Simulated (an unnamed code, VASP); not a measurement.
One calculation of Zr, two programs

```
Zr
1.0
     5.04236    0.00000    0.00000
    -2.52118    4.36682    0.00000
     0.00000    0.00000    3.14918
Zr
3
Cartesian
  2.5212 1.4556 1.5746
  0.0000 2.9112 1.5746
  0.0000 0.0000 0.0000
```

Alike in both runs: task relaxation of cell and atoms; functional r2SCAN; k mesh 12 × 12 × 14; occupations gaussian, width 0.1 eV; no spin polarisation.

```csv
,VASP,unnamed code
version,VASP 6.6.1,unnamed code
potentials or method,"VASP PAW PBE potentials, release 64 (Zr_sv)","scalar-relativistic, plane waves, PAW"
plane-wave cutoff (eV),550,500
valence electrons in the cell,36,36
```

```csv
,VASP,unnamed code,unnamed code less VASP
"gap on the k mesh at the Fermi level, each at its own relaxed structure (eV)",none,none,-
relaxed volume (Å³/atom),23.14,23.14,+0.001
relaxed length of the cell vector where the two differ most in proportion (Å),3.157,3.158,+0.0006
```

VASP's potentials were made for PBE, not for r2SCAN. A gap of «none» marks a metal or a gap that the smearing closes.

Run times:

|  | VASP | unnamed code |
| --- | --- | --- |
| wall time | not given | 87 s |
| run on | 4 cores (one MPI rank each) | 1 thread |
| processor | virtual AMD Turin | Intel Xeon Platinum 8488C (Sapphire Rapids) |
| launch command | `mpirun -np 4 vasp_std > vasp.out` | `dft run input.yaml --threads 1 --pin off --max-ram 2560MiB --backend cpu --events-out ev --progress --plain --runs-dir out` |

Each run was timed once on a shared host, so it is rough. The unnamed code's time covers its whole relaxation, of 4 steps. The unnamed code was a development build.
